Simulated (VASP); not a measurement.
# BaTe in VASP: further runs, part 2 of 2

VASP 6.6.1.

## Step 3: Single point, PBEsol (atom 1 (Ba) moved 0.12 Å along x)

File INCAR:

```
SYSTEM = BaTe
ALGO = Normal ; EDIFF = 1E-6
ENCUT = 520 ; GGA = PS
ISIF = 2 ; ISMEAR = 0
LASPH = .True. ; LCHARG = .False.
LREAL = .False. ; LWAVE = .False.
NBANDS = 15 ; NELM = 80
PREC = Accurate ; SIGMA = 0.05
```

File KPOINTS:

```
k-points
0
Gamma
  8 8 8
  0 0 0
```

File POSCAR:

```
BaTe
1.0
    0.0000000000      3.4708873448      3.4708873448
    3.4708873448      0.0000000000      3.4708873448
    3.4708873448      3.4708873448      0.0000000000
Ba Te
1 1
Direct
    0.4827133542      0.5172866458      0.5172866458
    0.0000000000      0.0000000000      0.0000000000
```

Potentials or basis: VASP PAW PBE potentials, release 64 (Ba_sv, Te).

Started as:

```console
> cat potpaw_PBE.64/Ba_sv/POTCAR potpaw_PBE.64/Te/POTCAR > POTCAR
> mpirun -np 1 vasp_std > vasp.out
```

OUTCAR:

```text
SYSTEM = BaTe
   EDIFF = 1E-6
   ENCUT = 520
   GGA = PS
   ISIF = 2
   ISMEAR = 0
   LASPH = .True.
   LREAL = .False.
   NELM = 80
   PREC = Accurate

 ion  position               nearest neighbor table
   1  0.483  0.517  0.517-   2 3.35   2 3.47   2 3.47   2 3.47   2 3.47   2 3.59
   2  0.000  0.000  0.000-   1 3.35   1 3.47   1 3.47   1 3.47   1 3.47   1 3.59

  LATTYP: Found a face centered cubic cell.
 ALAT       =     6.9417746896

  Lattice vectors:

 A1 = (   0.0000000000,   3.4708873448,   3.4708873448)
 A2 = (   3.4708873448,   0.0000000000,   3.4708873448)
 A3 = (   3.4708873448,   3.4708873448,   0.0000000000)

Analysis of symmetry for initial positions (statically):
=====================================================================
 Subroutine PRICEL returns:
 Original cell was already a primitive cell.

 Routine SETGRP: Setting up the symmetry group for a
 face centered cubic supercell.

 Subroutine GETGRP returns: Found  8 space group operations
 (whereof  8 operations were pure point group operations)
 out of a pool of 48 trial point group operations.

The static configuration has the point symmetry C_4v.

Analysis of symmetry for dynamics (positions and initial velocities):
=====================================================================
 Subroutine PRICEL returns:
 Original cell was already a primitive cell.

 Routine SETGRP: Setting up the symmetry group for a
 face centered cubic supercell.

 Subroutine GETGRP returns: Found  8 space group operations
 (whereof  8 operations were pure point group operations)
 out of a pool of 48 trial point group operations.

The dynamic configuration has the point symmetry C_4v.

 Subroutine INISYM returns: Found  8 space group operations
 (whereof  8 operations are pure point group operations),
 and found     1 'primitive' translations

----------------------------------------------------------------------------------------

                                     Primitive cell

  volume of cell :      83.6280

  direct lattice vectors                    reciprocal lattice vectors
     0.000000000  3.470887345  3.470887345    -0.144055381  0.144055381  0.144055381
     3.470887345  0.000000000  3.470887345     0.144055381 -0.144055381  0.144055381
     3.470887345  3.470887345  0.000000000     0.144055381  0.144055381 -0.144055381

  length of vectors
     4.908575956  4.908575956  4.908575956     0.249511240  0.249511240  0.249511240

  position of ions in fractional coordinates (direct lattice)
     0.482713354  0.517286646  0.517286646
     0.000000000  0.000000000  0.000000000

  ion indices of the primitive-cell ions
   primitive index   ion index
                 1           1
                 2           2

----------------------------------------------------------------------------------------

 KPOINTS: k-points

Automatic generation of k-mesh.
 Grid dimensions read from file:
 generate k-points for:    8    8    8

 Generating k-lattice:

  Cartesian coordinates                     Fractional coordinates (reciprocal lattice)
    -0.018006923  0.018006923  0.018006923     0.125000000  0.000000000  0.000000000
     0.018006923 -0.018006923  0.018006923     0.000000000  0.125000000  0.000000000
     0.018006923  0.018006923 -0.018006923     0.000000000  0.000000000  0.125000000

  Length of vectors
[... 39 lines left out ...]
   total plane-waves  NPLWV =  64000
   dimension x,y,z NGX =    40 NGY =   40 NGZ =   40
   dimension x,y,z NGXF=    80 NGYF=   80 NGZF=   80
   ions per type =               1   1
   NGX,Y,Z   is equivalent  to a cutoff of  13.55, 13.55, 13.55 a.u.
   NGXF,Y,Z  is equivalent  to a cutoff of  27.09, 27.09, 27.09 a.u.
 SYSTEM =  BaTe
   PREC   = accura    normal or accurate (medium, high low for compatibility)
   ISTART =      0    job   : 0-new  1-cont  2-samecut
   ICHARG =      2    charge: 1-file 2-atom 10-const
   ISPIN  =      1    spin polarized calculation?
   LNONCOLLINEAR =      F non collinear calculations
   LSORBIT =      F    spin-orbit coupling
   LASPH  =      T    aspherical Exc in radial PAW
   ENCUT  =  520.0 eV  38.22 Ry    6.18 a.u.   9.13  9.13  9.13*2*pi/ulx,y,z
   NELM   =     80;   NELMIN=  2; NELMDL= -5     # of ELM steps
   EDIFF  = 0.1E-05   stopping-criterion for ELM
   LREAL  =      F    real-space projection
   EDIFFG = 0.1E-04   stopping-criterion for IOM
   NSW    =      0    number of steps for IOM
   IBRION =     -1    ionic relax: 0-MD 1-quasi-New 2-CG
   NFREE  =      0    steps in history (QN), initial steepest desc. (CG)
   ISIF   =      2    stress and relaxation
   ISYM   =      2    0-nonsym 1-usesym 2-fastsym
   POTIM  = 0.5000    time-step for ionic-motion
   TEBEG  =    0.0;   TEEND  =   0.0 temperature during run
   PSTRESS=    0.0 pullay stress
   NELECT =      16.0000    total number of electrons
   NUPDOWN=      -1.0000    fix difference up-down
   EMIN   =  10.00;   EMAX   =-10.00  energy-range for DOS
   EFERMI =   0.00;   METHOD = LEGACY
   ISMEAR =     0;   SIGMA  =   0.05  broadening in eV -4-tet -1-fermi 0-gaus
   EFERMI_NEDOS =   21; number of points for ismear=-14 and -15
   IALGO  =     38    algorithm
   IMIX   =      4    mixing-type and parameters
     AMIX     =   0.40;   BMIX     =  1.00
     AMIX_MAG =   1.60;   BMIX_MAG =  1.00
  volume/ion in A,a.u.               =      41.81       282.17
  Fermi-wavevector in a.u.,A,eV,Ry     =   0.943331  1.782638 12.107474  0.889874
  Thomas-Fermi vector in A             =   2.071028
   LORBIT       =      0    0 simple, 1 ext, 2 COOP (PROOUT), +10 PAW based schemes
   GGA     = PS    functional components
   LHFCALC =     F    Hartree Fock is set to
   AEXX    =    0.0000 exact exchange contribution
   IVDW    =     0    specifies the selected vdW correction
   LEPSILON=     F    determine dielectric tensor
   LRPA    =     F    only Hartree local field effects (RPA)
 non-spin polarized calculation
 Gauss-broadening in eV      SIGMA  =   0.05
  energy-cutoff  :      520.00
  volume of cell :       83.63
 maximum number of plane-waves:      2272
 NGX is ok and might be reduce to    40

 number of electron      16.0000001 magnetization

 Free energy of the ion-electron system (eV)
  ---------------------------------------------------
  ext. energy  EPLUGINS =         0.00000000
  ---------------------------------------------------
  free energy    TOTEN  =        -9.17361754 eV

  energy without entropy =       -9.17361754  energy(sigma->0) =       -9.17361754

 E-fermi :   2.5676     XC(G=0):  -8.5097

 val. band max:        2.2899877850   @ k =   0.0000   0.0000   0.0000
 cond. band min:       3.6868512004   @ k =   0.0000   0.5000   0.5000
 fundamental gap:      1.3968634154
 Fermi energy:         2.5676337971

 k-point     1 :       0.0000    0.0000    0.0000
  band No.  band energies     occupation
      1     -24.6014      2.00000
      2      -9.7560      2.00000
      3      -9.7462      2.00000
      4      -9.7462      2.00000
      5      -7.3211      2.00000
      6       2.2886      2.00000
      7       2.2886      2.00000
      8       2.2900      2.00000
      9       5.1601      0.00000
     10       5.1657      0.00000
     11       5.1910      0.00000
     12       5.1910      0.00000
     13       5.8372      0.00000
     14       5.8855      0.00000
[... 401 lines left out ...]
      2     -10.0864      2.00000
      3      -9.8485      2.00000
      4      -9.8042      2.00000
      5      -6.7903      2.00000
      6       0.6320      2.00000
      7       1.2486      2.00000
      8       1.4948      2.00000
      9       4.8947      0.00000
     10       7.2901      0.00000
     11       7.5419      0.00000
     12       7.7492      0.00000
     13       7.8779      0.00000
     14       8.6767      0.00000
     15       9.7703      0.00000

 [... further k-points ...]

------------------------ aborting loop because EDIFF is reached ----------------------------------------

  FORCE on cell =-STRESS in cart. coord.  units (eV):
  Direction    XX          YY          ZZ          XY          YZ          ZX
  --------------------------------------------------------------------------------------
  -------------------------------------------------------------------------------------
  Total        0.4387829      0.1693142      0.1693142      0.0000000     -0.0000000     -0.0000000
  in kB        8.4063746      3.2437872      3.2437872      0.0000000     -0.0000000     -0.0000000
  external PRESSURE =       4.9646497 kB  Pullay stress =       0.0000000 kB

 VOLUME and BASIS-vectors are now :
 -----------------------------------------------------------------------------
  energy-cutoff  :      520.00
  volume of cell :       83.63
      direct lattice vectors                 reciprocal lattice vectors
     0.000000000  3.470887345  3.470887345    -0.144055381  0.144055381  0.144055381
     3.470887345  0.000000000  3.470887345     0.144055381 -0.144055381  0.144055381
     3.470887345  3.470887345  0.000000000     0.144055381  0.144055381 -0.144055381

 POSITION                                       TOTAL-FORCE (eV/Angst)
 -----------------------------------------------------------------------------------
      3.59089      3.47089      3.47089        -0.293081      0.000000      0.000000
      0.00000      0.00000      0.00000         0.293081      0.000000      0.000000
 -----------------------------------------------------------------------------------
    total drift:                               -0.000106      0.000000      0.000000

  FREE ENERGIE OF THE ION-ELECTRON SYSTEM (eV)
  ---------------------------------------------------
  free  energy   TOTEN  =        -9.1736175360 eV

  energy  without entropy=       -9.1736175360  energy(sigma->0) =       -9.17361754
```

stdout:

```text
POSCAR found type information on POSCAR BaTe
 POSCAR found :  2 types and       2 ions
 scaLAPACK will be used
 -----------------------------------------------------------------------------
|                                                                             |
|                                                                             |
|     You enforced a specific xc type in the INCAR file but a different       |
|     I HOPE YOU KNOW WHAT YOU ARE DOING!                                     |
|                                                                             |
 -----------------------------------------------------------------------------

 LDA part: xc-table for (Slater+PW92), standard interpolation
 POSCAR, INCAR and KPOINTS ok, starting setup
 FFT: planning ... GRIDC
 FFT: planning ... GRID_SOFT
 FFT: planning ... GRID
 WAVECAR not read
 entering main loop
```

It took 1.9 min on 1 thread of Oxide Virtual Turin-like, shared host; peak memory 0.24 GiB.

What came out:

| Property | Result |
| --- | --- |
| Free energy | -9.1736 eV |
| Pressure | 0.5 GPa |
| Largest force | 0.293 eV/Å |
| Band gap on the k mesh | 1.40 eV (least direct gap 1.76 eV) |

Forces in eV/Å, atoms in the order of the input:
```
Ba  -0.293  0.000  0.000
Te   0.293  0.000  0.000
```

Levels at points of the mesh, in eV from the valence-band top:
```
           k point  band 6  band 7  band 8  band 9  band 10  band 11
(0.00, 0.00, 0.00)    0.00    0.00    0.00    2.87     2.88     2.90
(0.50, 0.00, 0.00)   -2.33   -1.17   -1.17    4.11     4.78     4.92
(0.50, 0.50, 0.00)   -1.14   -0.41   -0.37    1.45     4.49     4.65
(0.00, 0.50, 0.50)   -1.13   -0.37   -0.37    1.40     4.49     4.67
```

Caveat: the cell differs from its parent crystal (atom 1 (Ba) moved 0.12 Å along x); the PAW data sets were made with another functional, which shifts forces and pressure a little; spin-orbit coupling is left out, which moves the levels of the heavy elements.

## Step 4: Single point, PBEsol

This run uses another cell than the first one, of 42.65 Å³/atom.

File INCAR:

```
SYSTEM = BaTe
PREC = Accurate ; ENCUT = 520
EDIFF = 1E-6 ; ISMEAR = 0
SIGMA = 0.05 ; LREAL = .False.
LASPH = .True. ; NELM = 100
ALGO = Normal ; ISIF = 2
LWAVE = .False. ; LCHARG = .False.
GGA = PS ; NBANDS = 15
```

File KPOINTS:

```
Automatic mesh
0
Gamma
  8 8 8
  0 0 0
```

File POSCAR:

```
BaTe
1.0
    0.0000000000      3.4708873448      3.4708873448
    3.5403050917      0.0000000000      3.4708873448
    3.5403050917      3.4708873448      0.0000000000
Ba Te
1 1
Direct
    0.5000000000      0.5000000000      0.5000000000
    0.0000000000      0.0000000000      0.0000000000
```

Started as:

```console
> cat potpaw_PBE.64/Ba_sv/POTCAR potpaw_PBE.64/Te/POTCAR > POTCAR
> mpirun -np 1 vasp_std > vasp.out
```

Wall time 1.7 min (1 thread of Oxide Virtual Turin-like, shared host); peak memory 0.24 GiB.

It converged, with:

| Item | Value |
| --- | --- |
| Free energy | -9.1869 eV |
| Pressure | -0.2 GPa |
| Band gap on the k mesh | 1.40 eV (least direct gap 1.77 eV) |

Stress tensor (GPa, compression positive):
```
-1.06  0.00  0.00
 0.00  0.21  0.00
 0.00  0.00  0.21
```

Levels at points of the mesh, in eV from the valence-band top:
| k point | band 4 | band 5 | band 6 | band 7 | band 8 | band 9 | band 10 | band 11 | band 12 | band 13 |
| --- | --- | --- | --- | --- | --- | --- | --- | --- | --- | --- |
| (0.00, 0.00, 0.00) | -12.12 | -9.61 | -0.05 | 0.00 | 0.00 | 2.73 | 2.76 | 2.89 | 2.89 | 3.48 |
| (0.50, 0.00, 0.00) | -12.13 | -8.84 | -2.32 | -1.18 | -1.17 | 4.06 | 4.69 | 4.82 | 4.87 | 6.82 |
| (0.50, 0.50, 0.00) | -12.21 | -9.40 | -1.15 | -0.44 | -0.40 | 1.40 | 4.37 | 4.59 | 5.59 | 5.65 |
| (0.00, 0.50, 0.50) | -12.21 | -9.40 | -1.23 | -0.37 | -0.37 | 1.40 | 4.38 | 4.56 | 5.53 | 5.73 |

Caveat: the PAW data sets were made with another functional, which shifts forces and pressure a little; spin-orbit coupling is left out, which moves the levels of the heavy elements. A k mesh can miss the band edges.

## Step 5: Summary

```csv
cell,gap on the mesh (eV),pressure (GPa)
"a = 4.973 Å, angles 60.0°, 2 atoms, atomic positions A",1.46,-0.8
"a = 4.909 Å, angles 60.0°, 2 atoms, atomic positions B",1.40,0.5
"a = 4.909, b = 4.958, c = 4.958 Å, angles 59.3, 60.3, 60.3°, 2 atoms, atomic positions A",1.40,-0.2
```

Alike in all rows: task single point; level PBEsol; potentials or basis VASP PAW PBE potentials, release 64 (Ba_sv, Te); no spin polarisation; k mesh 8 × 8 × 8; cutoff (eV) 520; smearing gaussian 0.05 eV.

Caveats: the PAW data sets were made with another functional, which shifts forces and pressure a little; spin-orbit coupling is left out, which moves the levels of the heavy elements.

Total energies depend on the potentials used, so only differences within one code and one set of settings carry meaning.
